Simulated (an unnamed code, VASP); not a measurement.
**One calculation of Ga3As3N2, two programs**

```
CELL_PARAMETERS angstrom
4.01370 0.00000 0.00000
0.00000 5.67623 0.00000
0.00000 0.00000 22.88527
ATOMIC_POSITIONS crystal
Ga 0.50000 0.50000 0.17478
Ga 0.00000 0.06538 0.27327
Ga 0.50000 0.48946 0.32920
As 0.00000 0.25000 0.17478
As 0.50000 0.81022 0.25542
As 0.00000 0.28876 0.36640
N 0.50000 0.53876 0.51497
N 0.50000 0.53876 0.56304
```

Alike in both runs: task single point; functional PBE; dispersion D3(BJ); k mesh 7 × 5 × 1; occupations gaussian, width 0.05 eV; no spin polarisation.

|  | VASP | unnamed code |
| --- | --- | --- |
| version | VASP 6.6.1 | unnamed code |
| potentials or method | VASP PAW PBE potentials, release 64 (Ga_d, As_d, N) | scalar-relativistic, plane waves, PAW |
| plane-wave cutoff (eV) | 520 | 420 |
| valence electrons in the cell | 94 | 94 |

|  | VASP | unnamed code | unnamed code less VASP |
| --- | --- | --- | --- |
| gap on the k mesh at the Fermi level (eV) | 0.41 | 0.41 | +0.003 |
| least direct gap on the mesh (eV) | 0.75 | 0.75 | +0.003 |
| rms of the force components (eV/Å) | 0.690 | 0.330 | -0.3596 |

One of these differences is far larger than is usual between the two programs; its cause wasn't traced.

Noted on VASP's run: the standard files for N, O and F lose accuracy on very short bonds.

Run times:

|  | VASP | unnamed code |
| --- | --- | --- |
| wall time | not given | 50 s |
| run on | 1 core | 2 threads |
| processor | Intel Xeon 6975P-C (Granite Rapids) | Arm Neoverse N1 |
| launch command | `mpirun -np 1 vasp_std > vasp.out` | `dft run input.yaml --threads 2 --pin off --max-ram 6144MiB --backend cpu --events-out ev --progress --plain --runs-dir out` |

Each run was timed once on a shared host, so it is rough. A run may also have computed things that aren't shown. The unnamed code was a development build. These times show the scale of the cost.
